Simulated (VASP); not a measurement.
# TaTe (Pm-3m) in VASP: a series of runs

The runs below take TaTe through single point, with HSE06.

Everything below comes from runs of VASP 6.6.1. Logs are shortened: lines on timing, memory, paths and dates and some standing lists are left out, and cuts for length are marked.

## 1. The cell of the first run

The structure is cubic, space group Pm-3m (No. 221). Conventional cell: a = 3.420 Å, b = 3.420 Å, c = 3.420 Å, α = 90.00°, β = 90.00°, γ = 90.00°. Ta (site symmetry m-3m) has 8 Te at 2.96 Å and 6 Ta at 3.42 Å within 3.9 Å. Te (site symmetry m-3m) has 8 Ta at 2.96 Å and 6 Te at 3.42 Å within 3.9 Å.

## 2. Single point, HSE06

Input file POSCAR:

```
TaTe
1.0
    3.4200900000      0.0000000000      0.0000000000
    0.0000000000      3.4200900000      0.0000000000
    0.0000000000      0.0000000000      3.4200900000
Ta Te
1 1
Direct
    0.5000000000      0.5000000000      0.5000000000
    0.0000000000      0.0000000000      0.0000000000
```

Input file INCAR.step1:

```
SYSTEM = TaTe
PREC = Accurate
ENCUT = 520
EDIFF = 1E-5
ISMEAR = -1
SIGMA = 0.05
LREAL = .False.
LASPH = .True.
NELM = 100
ALGO = Normal
ISIF = 2
LWAVE = .True.
LCHARG = .False.
NBANDS = 16
GGA = PE
```

Input file INCAR.step2:

```
SYSTEM = TaTe
PREC = Accurate
ENCUT = 520
EDIFF = 1E-6
ISMEAR = -1
SIGMA = 0.05
LREAL = .False.
LASPH = .True.
NELM = 100
ALGO = Normal
ISIF = 2
LWAVE = .False.
LCHARG = .False.
GGA = PE
LHFCALC = .True.
HFSCREEN = 0.2079
PRECFOCK = Normal
NBANDS = 16
ISTART = 1
```

Input file KPOINTS:

```
Automatic mesh
0
Gamma
  4 4 4
  0 0 0
```

Potentials or basis: VASP PAW PBE potentials, release 64 (Ta_pv, Te).

Launch:

```
$ cat potpaw_PBE.64/Ta_pv/POTCAR potpaw_PBE.64/Te/POTCAR > POTCAR
$ cp INCAR.step1 INCAR
$ mpirun -np 1 vasp_std > vasp.out
$ cp INCAR.step2 INCAR
$ mpirun -np 1 vasp_std > vasp.out
```

OUTCAR:

```text
SYSTEM = TaTe
   PREC = Accurate
   ENCUT = 520
   EDIFF = 1E-6
   ISMEAR = -1
   LREAL = .False.
   LASPH = .True.
   NELM = 100
   ISIF = 2
   GGA = PE
   LHFCALC = .True.
   HFSCREEN = 0.2079
   PRECFOCK = Normal
   ISTART = 1

 ion  position               nearest neighbor table
   1  0.500  0.500  0.500-   2 2.96   2 2.96   2 2.96   2 2.96   2 2.96   2 2.96   2 2.96   2 2.96

   2  0.000  0.000  0.000-   1 2.96   1 2.96   1 2.96   1 2.96   1 2.96   1 2.96   1 2.96   1 2.96

  LATTYP: Found a simple cubic cell.
 ALAT       =     3.4200900000

  Lattice vectors:

 A1 = (   3.4200900000,   0.0000000000,   0.0000000000)
 A2 = (   0.0000000000,   3.4200900000,   0.0000000000)
 A3 = (   0.0000000000,   0.0000000000,   3.4200900000)

Analysis of symmetry for initial positions (statically):
=====================================================================
 Subroutine PRICEL returns:
 Original cell was already a primitive cell.

 Routine SETGRP: Setting up the symmetry group for a
 simple cubic supercell.

 Subroutine GETGRP returns: Found 48 space group operations
 (whereof 48 operations were pure point group operations)
 out of a pool of 48 trial point group operations.

The static configuration has the point symmetry O_h .

Analysis of symmetry for dynamics (positions and initial velocities):
=====================================================================
 Subroutine PRICEL returns:
 Original cell was already a primitive cell.

 Routine SETGRP: Setting up the symmetry group for a
 simple cubic supercell.

 Subroutine GETGRP returns: Found 48 space group operations
 (whereof 48 operations were pure point group operations)
 out of a pool of 48 trial point group operations.

The dynamic configuration has the point symmetry O_h .

 Subroutine INISYM returns: Found 48 space group operations
 (whereof 48 operations are pure point group operations),
 and found     1 'primitive' translations

----------------------------------------------------------------------------------------

                                     Primitive cell

  volume of cell :      40.0048

  direct lattice vectors                    reciprocal lattice vectors
     3.420090000  0.000000000  0.000000000     0.292389966  0.000000000  0.000000000
     0.000000000  3.420090000  0.000000000     0.000000000  0.292389966  0.000000000
     0.000000000  0.000000000  3.420090000     0.000000000  0.000000000  0.292389966

  length of vectors
     3.420090000  3.420090000  3.420090000     0.292389966  0.292389966  0.292389966

  position of ions in fractional coordinates (direct lattice)
     0.500000000  0.500000000  0.500000000
     0.000000000  0.000000000  0.000000000

  ion indices of the primitive-cell ions
   primitive index   ion index
                 1           1
                 2           2

----------------------------------------------------------------------------------------

 KPOINTS: Automatic mesh

Automatic generation of k-mesh.
 Grid dimensions read from file:
 generate k-points for:    4    4    4

 Generating k-lattice:

  Cartesian coordinates                     Fractional coordinates (reciprocal lattice)
     0.073097492  0.000000000  0.000000000     0.250000000  0.000000000  0.000000000
     0.000000000  0.073097492  0.000000000     0.000000000  0.250000000  0.000000000
     0.000000000  0.000000000  0.073097492     0.000000000  0.000000000  0.250000000

  Length of vectors
     0.073097492  0.073097492  0.073097492

  Shift w.r.t. Gamma in fractional coordinates (k-lattice)
     0.000000000  0.000000000  0.000000000

 Subroutine IBZKPT returns following result:
 ===========================================

 Found     10 irreducible k-points:

 Following reciprocal coordinates:
            Coordinates               Weight
  0.000000  0.000000  0.000000      1.000000
  0.250000  0.000000  0.000000      6.000000
  0.500000  0.000000  0.000000      3.000000
  0.250000  0.250000  0.000000     12.000000
  0.500000  0.250000  0.000000     12.000000
  0.500000  0.500000  0.000000      3.000000
  0.250000  0.250000  0.250000      8.000000
  0.500000  0.250000  0.250000     12.000000
  0.500000  0.500000  0.250000      6.000000
  0.500000  0.500000  0.500000      1.000000
   k-points           NKPTS =     10   k-points in BZ     NKDIM =     64   number of bands    NBANDS=     16
   number of dos      NEDOS =    301   number of ions     NIONS =      2
   total plane-waves  NPLWV =  21952
   dimension x,y,z NGX =    28 NGY =   28 NGZ =   28
   dimension x,y,z NGXF=    56 NGYF=   56 NGZF=   56
   ions per type =               1   1
   NGX,Y,Z   is equivalent  to a cutoff of  13.61, 13.61, 13.61 a.u.
   NGXF,Y,Z  is equivalent  to a cutoff of  27.22, 27.22, 27.22 a.u.
 SYSTEM =  TaTe
   PREC   = accura    normal or accurate (medium, high low for compatibility)
   ISTART =      1    job   : 0-new  1-cont  2-samecut
   ICHARG =      0    charge: 1-file 2-atom 10-const
   ISPIN  =      1    spin polarized calculation?
   LNONCOLLINEAR =      F non collinear calculations
   LSORBIT =      F    spin-orbit coupling
   LASPH  =      T    aspherical Exc in radial PAW
   ENCUT  =  520.0 eV  38.22 Ry    6.18 a.u.   6.36  6.36  6.36*2*pi/ulx,y,z
   NELM   =    100;   NELMIN=  2; NELMDL=  0     # of ELM steps
   EDIFF  = 0.1E-05   stopping-criterion for ELM
   LREAL  =      F    real-space projection
   EDIFFG = 0.1E-04   stopping-criterion for IOM
   NSW    =      0    number of steps for IOM
   IBRION =     -1    ionic relax: 0-MD 1-quasi-New 2-CG
   NFREE  =      0    steps in history (QN), initial steepest desc. (CG)
   ISIF   =      2    stress and relaxation
   ISYM   =      3    0-nonsym 1-usesym 2-fastsym
   POTIM  = 0.5000    time-step for ionic-motion
   TEBEG  =    0.0;   TEEND  =   0.0 temperature during run
   PSTRESS=    0.0 pullay stress
   NELECT =      17.0000    total number of electrons
   NUPDOWN=      -1.0000    fix difference up-down
   EMIN   =  10.00;   EMAX   =-10.00  energy-range for DOS
   EFERMI =   0.00;   METHOD = LEGACY
   ISMEAR =    -1;   SIGMA  =   0.05  broadening in eV -4-tet -1-fermi 0-gaus
   EFERMI_NEDOS =   21; number of points for ismear=-14 and -15
   IALGO  =     38    algorithm
   IMIX   =      1    mixing-type and parameters
     AMIX     =   0.40;   BMIX     =  1.00
     AMIX_MAG =   1.60;   BMIX_MAG =  1.00
  volume/ion in A,a.u.               =      20.00       134.98
  Fermi-wavevector in a.u.,A,eV,Ry     =   1.230798  2.325872 20.610987  1.514865
  Thomas-Fermi vector in A             =   2.365633
   LORBIT       =      0    0 simple, 1 ext, 2 COOP (PROOUT), +10 PAW based schemes
   GGA     = PE    functional components
   LHFCALC =     T    Hartree Fock is set to
   PRECFOCK=normal    Normal, Fast or Accurate (Low or Medium for compatibility)
   ENCUT4O =  -1.0   cutoff for four orbital integrals eV
   NKREDX  =     1    reduce k-point grid by
   NKREDY  =     1    reduce k-point grid by
   NKREDZ  =     1    reduce k-point grid by
   AEXX    =    0.2500 exact exchange contribution
   HFSCREEN=    0.2079 screening length (either q_TF or 0.3 A-1)
   HFSCREENC=   0.2079 screening length for correlation (either q_TF or 0.3 A-1)
   ENCUTFOCK=  -1.0 apply spherical cutoff to Coloumb kernel
   IVDW    =     0    specifies the selected vdW correction
   LEPSILON=     F    determine dielectric tensor
   LRPA    =     F    only Hartree local field effects (RPA)
 non-spin polarized calculation
  energy-cutoff  :      520.00
  volume of cell :       40.00
 maximum number of plane-waves:      1108
 NGX is ok and might be reduce to    28

 number of electron      17.0000005 magnetization

 Free energy of the ion-electron system (eV)
  ---------------------------------------------------
  ext. energy  EPLUGINS =         0.00000000
  ---------------------------------------------------
  free energy    TOTEN  =       -17.32671826 eV

  energy without entropy =      -17.31655812  energy(sigma->0) =      -17.32163819

 E-fermi :  10.0900     XC(G=0):  -9.7617

 val. band max:       10.0641631943   @ k =   0.5000   0.5000   0.0000
 cond. band min:      10.2181111383   @ k =   0.5000   0.5000   0.2500
 fundamental gap:      0.1539479440
 Fermi energy:        10.0899963425

 k-point     1 :       0.0000    0.0000    0.0000
  band No.  band energies     occupation
      1     -27.9681      2.00000
      2     -27.9681      2.00000
      3     -27.9681      2.00000
      4      -6.8338      2.00000
      5       6.2388      2.00000
      6       6.2388      2.00000
[... 8 lines left out ...]
     15      18.8591      0.00000
     16      22.9292      0.00000

 k-point     2 :       0.2500    0.0000    0.0000
  band No.  band energies     occupation
      1     -28.0640      2.00000
      2     -27.9558      2.00000
      3     -27.9558      2.00000
      4      -5.9842      2.00000
      5       2.7604      2.00000
      6       6.6309      2.00000
[... 8 lines left out ...]
     15      20.8774      0.00000
     16      20.8774      0.00000

 k-point     3 :       0.5000    0.0000    0.0000
  band No.  band energies     occupation
      1     -28.1594      2.00000
      2     -27.9439      2.00000
      3     -27.9439      2.00000
      4      -4.6306      2.00000
      5      -0.1150      2.00000
      6       6.2377      2.00000
[... 8 lines left out ...]
     15      17.1954      0.00000
     16      17.1954      0.00000

 k-point     4 :       0.2500    0.2500    0.0000
  band No.  band energies     occupation
      1     -28.0526      2.00000
      2     -28.0524      2.00000
      3     -27.9460      2.00000
      4      -5.2987      2.00000
      5       2.9081      2.00000
      6       3.9312      2.00000
[... 8 lines left out ...]
     15      19.5860      0.00000
     16      19.9293      0.00000
[... 58 lines left out ...]
 k-point     8 :       0.5000    0.2500    0.2500
  band No.  band energies     occupation
      1     -28.1367      2.00000
      2     -28.0326      2.00000
      3     -28.0284      2.00000
      4      -3.8374      2.00000
      5       1.6915      2.00000
      6       3.6850      2.00000
[... 8 lines left out ...]
     15      17.5240      0.00000
     16      20.4348      0.00000

 k-point     9 :       0.5000    0.5000    0.2500
  band No.  band energies     occupation
      1     -28.1248      2.00000
      2     -28.1248      2.00000
      3     -28.0202      2.00000
      4      -3.1817      2.00000
      5       2.4768      2.00000
      6       2.4768      2.00000
[... 8 lines left out ...]
     15      17.4148      0.00000
     16      19.4688      0.00000

 k-point    10 :       0.5000    0.5000    0.5000
  band No.  band energies     occupation
      1     -28.1125      2.00000
      2     -28.1125      2.00000
      3     -28.1125      2.00000
      4      -1.8708      2.00000
      5       2.0918      2.00000
      6       2.0918      2.00000
[... 8 lines left out ...]
     15      15.9894      0.00000
     16      15.9894      0.00000

------------------------ aborting loop because EDIFF is reached ----------------------------------------

  FORCE on cell =-STRESS in cart. coord.  units (eV):
  Direction    XX          YY          ZZ          XY          YZ          ZX
  --------------------------------------------------------------------------------------
  -------------------------------------------------------------------------------------
  Total       -1.2799993     -1.2799993     -1.2799993     -0.0000000     -0.0000000     -0.0000000
  in kB      -51.2634376    -51.2634376    -51.2634376     -0.0000000     -0.0000000     -0.0000000
  external PRESSURE =     -51.2634376 kB  Pullay stress =       0.0000000 kB

 VOLUME and BASIS-vectors are now :
 -----------------------------------------------------------------------------
  energy-cutoff  :      520.00
  volume of cell :       40.00
      direct lattice vectors                 reciprocal lattice vectors
     3.420090000  0.000000000  0.000000000     0.292389966  0.000000000  0.000000000
     0.000000000  3.420090000  0.000000000     0.000000000  0.292389966  0.000000000
     0.000000000  0.000000000  3.420090000     0.000000000  0.000000000  0.292389966

 POSITION                                       TOTAL-FORCE (eV/Angst)
 -----------------------------------------------------------------------------------
      1.71005      1.71005      1.71005         0.000000      0.000000      0.000000
      0.00000      0.00000      0.00000         0.000000      0.000000      0.000000
 -----------------------------------------------------------------------------------
    total drift:                               -0.000001     -0.000001     -0.000001

  FREE ENERGIE OF THE ION-ELECTRON SYSTEM (eV)
  ---------------------------------------------------
  free  energy   TOTEN  =       -17.3267182605 eV

  energy  without entropy=      -17.3165581204  energy(sigma->0) =      -17.32163819
```

Wall time 4.4 min (1 thread of AMD EPYC 9R45 (Zen 5), shared host); peak memory 0.24 GiB.

Results:

```
Free energy            : -17.3267 eV
Pressure               : -5.1 GPa
Band gap on the k mesh : zero (an odd number of electrons rules out a gap without spin polarisation)
```

Caveat: the k points lie up to 0.46 Å⁻¹ apart, too coarse for converged energies and pressures of a metal; the PAW data sets were made with another functional, which shifts forces and pressure a little; spin-orbit coupling is left out, which moves the levels of the heavy elements; an odd number of electrons without spin polarisation forces a metal; a magnetic or distorted state may lie lower.

(Continued in part 2 of 2.)

The gap in the log of VASP goes by the Fermi energy; the results here count the filled bands.